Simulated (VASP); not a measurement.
Input of a VASP 6.6.1 run:

Contents of INCAR:

```
SYSTEM = YBe
PREC     = Accurate       ! precision mode
ENCUT    = 600            ! plane-wave cutoff, eV
EDIFF    = 1E-6           ! SCF threshold, eV
ISMEAR   = 0              ! smearing method
SIGMA    = 0.1            ! smearing width, eV
LREAL    = .False.        ! projectors in reciprocal space
LASPH    = .True.         ! aspherical terms in the spheres
NELM     = 80             ! most SCF steps
ALGO     = Fast           ! electronic algorithm
ISIF     = 3              ! what is computed and relaxed
LWAVE    = .False.        ! write WAVECAR
LCHARG   = .False.        ! write CHGCAR
GGA      = PE             ! functional
IBRION   = 2              ! ionic algorithm
NSW      = 100            ! ionic steps
EDIFFG   = -0.01          ! ionic threshold
```

Contents of KPOINTS:

```
regular mesh
0
Gamma
  16 16 16
  0 0 0
```

The input POSCAR:

```
YBe
1.0
    3.4219607525      0.0000000000      0.0000000000
    0.0000000000      3.4219607525      0.0000000000
    0.0000000000      0.0000000000      3.4219607525
Y Be
1 1
Direct
    0.5000000000      0.5000000000      0.5000000000
    0.0000000000      0.0000000000      0.0000000000
```

Potentials or basis: VASP PAW PBE potentials, release 64 (Y_sv, Be).

Launch:

```sh
$ cat potpaw_PBE.64/Y_sv/POTCAR potpaw_PBE.64/Be/POTCAR > POTCAR
$ mpirun -np 1 vasp_std > vasp.out
```

Q: What does it give for the relaxed volume?

A: 19.95 Å³/atom.

Q: What does it give for the relaxed cell?

A: a = 3.417 Å, b = 3.417 Å, c = 3.417 Å, α = 90.00°, β = 90.00°, γ = 90.00°.

Step by step:
| step | energy change (eV) | largest force (eV/Å) | pressure (GPa) | volume (Å³) |
| --- | --- | --- | --- | --- |
| 1 | 0.0000 | 0.0000 | -0.25 | 40.07 |
| 2 | -0.0001 | 0.0000 | 0.02 | 39.89 |

Run time: the PBE cell relaxation behind this (2 atoms in its input) took 77 s on one MPI rank of AMD EPYC 9R45 (Zen 5). The host was shared, so the time is rough.
